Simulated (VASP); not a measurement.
Te2Mo: single point with PBE+D3(BJ)

Te2Mo:

```
Te Mo
1.0
     3.54299    0.00000    0.00000
    -1.77149    3.06832    0.00000
     0.00000    0.00000   13.70320
Te Mo
4 2
Direct
  0.27585 0.66667 0.61737
  0.72415 0.33333 0.11737
  0.27585 0.66667 0.88263
  0.72415 0.33333 0.38263
  0.39018 0.66667 0.25000
  0.60982 0.33333 0.75000
```

This cell differs from its parent crystal: atoms displaced along a vibrational mode, the cell strained.

| Item | Value |
| --- | --- |
| Program | VASP 6.6.1 |
| Task | single point |
| Functional | PBE |
| Dispersion | D3(BJ) |
| Potentials or basis | VASP PAW PBE potentials, release 64 (Te, Mo_sv) |
| Cutoff | 500 eV |
| k mesh | 9 × 9 × 2 |
| Occupations | gaussian, width 0.05 eV |
| Spin | no spin polarisation |

```yaml
Pressure: -2.2 GPa
Largest_force: 0.275 eV/Å
Band_gap_on_the_k_mesh: 0.62 eV (least direct gap 0.99 eV)
Dispersion_energy_per_atom: -0.539 eV
```

Forces in eV/Å, atoms in the order of the input:
```
Te   0.082  0.026  0.261
Te  -0.082 -0.026  0.261
Te   0.082  0.026 -0.261
Te  -0.082 -0.026 -0.261
Mo  -0.057 -0.013  0.000
Mo   0.057  0.013  0.000
```

Stress tensor (GPa, compression positive):
```
-2.62  0.19  0.00
 0.19 -2.51  0.00
 0.00  0.00 -1.47
```

Levels at points of the mesh, in eV from the valence-band top:
```tsv
k point	band 22	band 23	band 24	band 25	band 26	band 27	band 28	band 29	band 30	band 31
(0.00, 0.00, 0.00)	-1.13	-1.11	-1.10	-0.13	0.00	2.58	2.72	2.76	2.76	2.92
(0.00, 0.00, 0.50)	-1.14	-1.12	-1.12	-0.03	-0.03	2.64	2.64	2.74	2.74	3.01
```

It took 12 min on 1 thread of Oxide Virtual Turin-like Processor, with other jobs on the host, peak memory 0.45 GiB.

Caveat: the cell differs from its parent crystal (atoms displaced along a vibrational mode, the cell strained); spin-orbit coupling is left out, which moves the levels of the heavy elements. A k mesh can miss the band edges.
